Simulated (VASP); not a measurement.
# KCl (Pm-3m) in VASP: a series of runs, part 2 of 2

VASP 6.6.1.

## (4) Relaxation of cell and atoms, PBEsol, target pressure 39.6 GPa, at which the enthalpy is minimised

This run uses another cell than the first one, of 24.00 Å³/atom.

Input file INCAR:

```
SYSTEM = KCl
  PREC = Accurate
  ENCUT = 500
  EDIFF = 1E-7
  ISMEAR = 0
  SIGMA = 0.1
  LREAL = .False.
  LASPH = .True.
  NELM = 120
  ALGO = Normal
  ISIF = 3
  LWAVE = .False.
  LCHARG = .False.
  GGA = PS
  IBRION = 2
  NSW = 80
  EDIFFG = -0.05
  PSTRESS = 396.0
  GGA_COMPAT = .False.
  NELMIN = 4
```

Input file KPOINTS:

```
Automatic mesh
0
Gamma
  6 6 6
  0 0 0
```

Input file POSCAR:

```
KCl
1.0
    3.6340000000      0.0000000000      0.0000000000
    0.0000000000      3.6340000000      0.0000000000
    0.0000000000      0.0000000000      3.6340000000
K Cl
1 1
Direct
    0.0000000000      0.0000000000      0.0000000000
    0.5000000000      0.5000000000      0.5000000000
```

Potentials or basis: VASP PAW PBE potentials, release 64 (K_sv, Cl).

The run is started by

```sh
$ cat potpaw_PBE.64/K_sv/POTCAR potpaw_PBE.64/Cl/POTCAR > POTCAR
$ mpirun -np 1 vasp_std > vasp.out
```

OUTCAR:

```text
SYSTEM = KCl
   PREC = Accurate
   ENCUT = 500
   EDIFF = 1E-7
   ISMEAR = 0
   LREAL = .False.
   LASPH = .True.
   NELM = 120
   ISIF = 3
   GGA = PS
   IBRION = 2
   NSW = 80
   EDIFFG = -0.05
   PSTRESS = 396.0
   NELMIN = 4

 ion  position               nearest neighbor table
   1  0.000  0.000  0.000-   2 3.15   2 3.15   2 3.15   2 3.15   2 3.15   2 3.15   2 3.15   2 3.15

   2  0.500  0.500  0.500-   1 3.15   1 3.15   1 3.15   1 3.15   1 3.15   1 3.15   1 3.15   1 3.15

  LATTYP: Found a simple cubic cell.
 ALAT       =     3.6340000000

  Lattice vectors:

 A1 = (   3.6340000000,   0.0000000000,   0.0000000000)
 A2 = (   0.0000000000,   3.6340000000,   0.0000000000)
 A3 = (   0.0000000000,   0.0000000000,   3.6340000000)

Analysis of symmetry for initial positions (statically):
=====================================================================
 Subroutine PRICEL returns:
 Original cell was already a primitive cell.

 Routine SETGRP: Setting up the symmetry group for a
 simple cubic supercell.

 Subroutine GETGRP returns: Found 48 space group operations
 (whereof 48 operations were pure point group operations)
 out of a pool of 48 trial point group operations.

The static configuration has the point symmetry O_h .

Analysis of symmetry for dynamics (positions and initial velocities):
=====================================================================
 Subroutine PRICEL returns:
 Original cell was already a primitive cell.
[... 125 lines left out ...]
  Fermi-wavevector in a.u.,A,eV,Ry     =   1.135176  2.145172 17.532804  1.288625
  Thomas-Fermi vector in A             =   2.271881
   LORBIT       =      0    0 simple, 1 ext, 2 COOP (PROOUT), +10 PAW based schemes
   GGA     = PS    functional components
   LHFCALC =     F    Hartree Fock is set to
   AEXX    =    0.0000 exact exchange contribution
   IVDW    =     0    specifies the selected vdW correction
   LEPSILON=     F    determine dielectric tensor
   LRPA    =     F    only Hartree local field effects (RPA)
 conjugate gradient relaxation of ions
 non-spin polarized calculation
 Gauss-broadening in eV      SIGMA  =   0.10
  energy-cutoff  :      500.00
  volume of cell :       47.99
 maximum number of plane-waves:      1233
 NGX is ok and might be reduce to    28

--------------------------------------- Ionic step        1  -------------------------------------------

 number of electron      16.0000000 magnetization

 Free energy of the ion-electron system (eV)
  ---------------------------------------------------
  ext. energy  EPLUGINS =         0.00000000
  ---------------------------------------------------
  free energy    TOTEN  =        -6.88434151 eV

  energy without entropy =       -6.88434151  energy(sigma->0) =       -6.88434151

 E-fermi :   0.4832     XC(G=0):  -9.0301

 val. band max:       -0.0072481641   @ k =   0.5000   0.5000   0.0000
 cond. band min:       5.3570840325   @ k =   0.0000   0.0000   0.0000
 fundamental gap:      5.3643321966
 Fermi energy:         0.4832086786
[... 756 lines left out ...]
--------------------------------------- Ionic step        5  -------------------------------------------

 number of electron      16.0000001 magnetization

 Free energy of the ion-electron system (eV)
  ---------------------------------------------------
  ext. energy  EPLUGINS =         0.00000000
  ---------------------------------------------------
  free energy    TOTEN  =        -5.33346089 eV

  energy without entropy =       -5.33346089  energy(sigma->0) =       -5.33346089

 E-fermi :   3.8851     XC(G=0): -11.1743

 val. band max:        3.4117641654   @ k =   0.5000   0.5000   0.0000
 cond. band min:       8.2469785863   @ k =   0.0000   0.0000   0.0000
 fundamental gap:      4.8352144209
 Fermi energy:         3.8850845473
[... 331 lines left out ...]
  energy  without entropy=       -5.3334608897  energy(sigma->0) =       -5.33346089

  enthalpy is  TOTEN    =         2.4263575273 eV   P V=        7.7598184170

 reached required accuracy - stopping structural energy minimisation
```

OSZICAR:

```text
N       E                     dE             d eps       ncg     rms          rms(c)
DAV:   1     0.109941600962E+03    0.10994E+03   -0.75805E+03   480   0.121E+03
DAV:   2    -0.133780975934E+01   -0.11128E+03   -0.10397E+03   636   0.287E+02
DAV:   3    -0.697464983498E+01   -0.56368E+01   -0.56125E+01   608   0.596E+01
[... 55 lines left out ...]
DAV:   4    -0.533330352158E+01   -0.34578E-03   -0.74459E-04   640   0.278E-01    0.201E-01
DAV:   5    -0.533344824196E+01   -0.14472E-03   -0.66160E-04   768   0.137E-01    0.313E-02
DAV:   6    -0.533345575574E+01   -0.75138E-05   -0.74803E-06   540   0.293E-02    0.159E-02
DAV:   7    -0.533346081456E+01   -0.50588E-05   -0.17390E-06   592   0.155E-02    0.251E-03
DAV:   8    -0.533346088966E+01   -0.75100E-07   -0.32178E-07   592   0.700E-03
   5 F= 0.24263575E+01 E0= 0.24263575E+01  d E =-.255079E+01
```

It took 42 s on 1 thread of AMD EPYC 7R13 (Zen 3), shared host; peak memory 0.14 GiB.

What came out:

- Free energy: -5.3335 eV
- Relaxed volume: 15.70 Å³/atom
- Relaxed cell: a = 3.155 Å, b = 3.155 Å, c = 3.155 Å, α = 90.00°, β = 90.00°, γ = 90.00°
- Space group after relaxing (to 0.1 Å): Pm-3m (No. 221)
- Energy change on relaxing (the run minimises the enthalpy): +775.4 meV/atom
- Ionic steps: 5
- Pressure after relaxing: 39.7 GPa
- Band gap on the k mesh: 4.84 eV (least direct gap 5.01 eV)

Step by step:
| step | energy change (eV) | largest force (eV/Å) | pressure (GPa) | volume (Å³) |
| --- | --- | --- | --- | --- |
| 1 | 0.0000 | 0.0000 | 2.37 | 47.99 |
| 2 | 10.5138 | 0.0000 | 259.23 | 18.74 |
| 3 | 1.1603 | 0.0000 | 31.01 | 33.17 |
| 4 | 1.3911 | 0.0000 | 36.13 | 32.07 |
| 5 | 1.5509 | 0.0000 | 39.67 | 31.40 |

Final structure:
```
K Cl
1.0
     3.15468    0.00000    0.00000
     0.00000    3.15468    0.00000
     0.00000    0.00000    3.15468
K Cl
1 1
Direct
  0.00000 0.00000 0.00000
  0.50000 0.50000 0.50000
```

Caveat: the cell is relaxed towards a set pressure, so the run minimises the enthalpy, not the energy; the volume moved by over 15 % at a fixed basis, so the end points are rough; the PAW data sets were made with another functional, which shifts forces and pressure a little.

## (5) Relaxation of cell and atoms, PBEsol, target pressure 39.6 GPa, at which the enthalpy is minimised

Input file INCAR:

```
SYSTEM = KCl
  PREC = Accurate
  ENCUT = 500
  EDIFF = 1E-7
  ISMEAR = 0
  SIGMA = 0.01
  LREAL = .FALSE.
  LASPH = .TRUE.
  NELM = 120
  ALGO = Normal
  ISIF = 3
  LWAVE = .FALSE.
  LCHARG = .FALSE.
  GGA = PS
  IBRION = 2
  NSW = 80
  EDIFFG = -0.002
  PSTRESS = 396.0
  GGA_COMPAT = .FALSE.
  NELMIN = 4
```

Input file KPOINTS:

```
regular mesh
0
G
  8 8 8
  0 0 0
```

Input file POSCAR:

```
KCl
1.0
    3.1491566706      0.0000000000      0.0000000000
    0.0000000000      3.1491566706      0.0000000000
    0.0000000000      0.0000000000      3.1491566706
K Cl
1 1
Direct
    0.0000000000      0.0000000000      0.0000000000
    0.5000000000      0.5000000000      0.5000000000
```

The run is started by

```sh
$ cat potpaw_PBE.64/K_sv/POTCAR potpaw_PBE.64/Cl/POTCAR > POTCAR
$ mpirun -np 1 vasp_std > vasp.out
```

Run time: 29 s. Hardware: 1 thread of AMD EPYC 7R13 (Zen 3), shared host; peak memory 0.12 GiB.

It converged, with:

```
Free energy                                                : -5.3286 eV
Relaxed volume                                             : 15.69 Å³/atom
Relaxed cell                                               : a = 3.154 Å, b = 3.154 Å, c = 3.154 Å, α = 90.00°, β = 90.00°, γ = 90.00°
Space group after relaxing (to 0.1 Å)                      : Pm-3m (No. 221)
Energy change on relaxing (the run minimises the enthalpy) : -19.7 meV/atom
Ionic steps                                                : 3
Pressure after relaxing                                    : 39.6 GPa
Band gap on the k mesh                                     : 4.83 eV (least direct gap 5.01 eV)
```

Step by step:
```csv
step,energy change (eV),largest force (eV/Å),pressure (GPa),volume (Å³)
1,0.0000,0.0000,40.48,31.23
2,-0.0956,0.0000,38.35,31.62
3,-0.0394,0.0000,39.60,31.39
```

Final structure:
```
K Cl
1.0
     3.15445    0.00000    0.00000
     0.00000    3.15445    0.00000
     0.00000    0.00000    3.15445
K Cl
1 1
Direct
  0.00000 0.00000 0.00000
  0.50000 0.50000 0.50000
```

Levels at points of the mesh, in eV from the valence-band top:
| k point | band 4 | band 5 | band 6 | band 7 | band 8 | band 9 | band 10 | band 11 | band 12 |
| --- | --- | --- | --- | --- | --- | --- | --- | --- | --- |
| (0.00, 0.00, 0.00) | -10.87 | -10.87 | -0.18 | -0.18 | -0.18 | 4.83 | 4.83 | 8.65 | 11.71 |
| (0.50, 0.00, 0.00) | -10.61 | -10.06 | -3.94 | -0.74 | -0.74 | 7.30 | 9.50 | 11.18 | 11.52 |
| (0.50, 0.50, 0.00) | -12.19 | -10.46 | -2.02 | -2.02 | 0.00 | 5.79 | 7.61 | 8.63 | 8.63 |
| (0.50, 0.50, 0.50) | -11.65 | -11.65 | -3.62 | -3.62 | -3.62 | 10.85 | 10.85 | 10.85 | 12.89 |

Caveat: the cell is relaxed towards a set pressure, so the run minimises the enthalpy, not the energy; the PAW data sets were made with another functional, which shifts forces and pressure a little. A k mesh can miss the band edges.

## (6) The runs side by side

| task | cell | k mesh | smearing | gap on the mesh (eV) | pressure (GPa) |
| --- | --- | --- | --- | --- | --- |
| single point | a = 3.149 Å, 2 atoms | 8 × 8 × 8 | gaussian 0.02 eV | 4.81 | 40.5 |
| relaxation of cell and atoms | relaxed to 39.6 GPa from a = 3.149 Å, 2 atoms | 6 × 6 × 6 | gaussian 0.1 eV | 4.83 | 39.6 |
| relaxation of cell and atoms | relaxed to 39.6 GPa from a = 3.634 Å, 2 atoms | 6 × 6 × 6 | gaussian 0.1 eV | 4.84 | 39.7 |
| relaxation of cell and atoms | relaxed to 39.6 GPa from a = 3.149 Å, 2 atoms | 8 × 8 × 8 | gaussian 0.01 eV | 4.83 | 39.6 |

Alike in all rows: level PBEsol; potentials or basis VASP PAW PBE potentials, release 64 (K_sv, Cl); no spin polarisation; cutoff (eV) 500.

Caveats: the PAW data sets were made with another functional, which shifts forces and pressure a little; the cell is relaxed towards a set pressure, so the run minimises the enthalpy, not the energy (at least some runs); the cell stands under pressure (at least some runs); the volume moved by over 15 % at a fixed basis, so the end points are rough (at least some runs).

Total energies depend on the potentials used, so only differences within one code and one set of settings carry meaning.
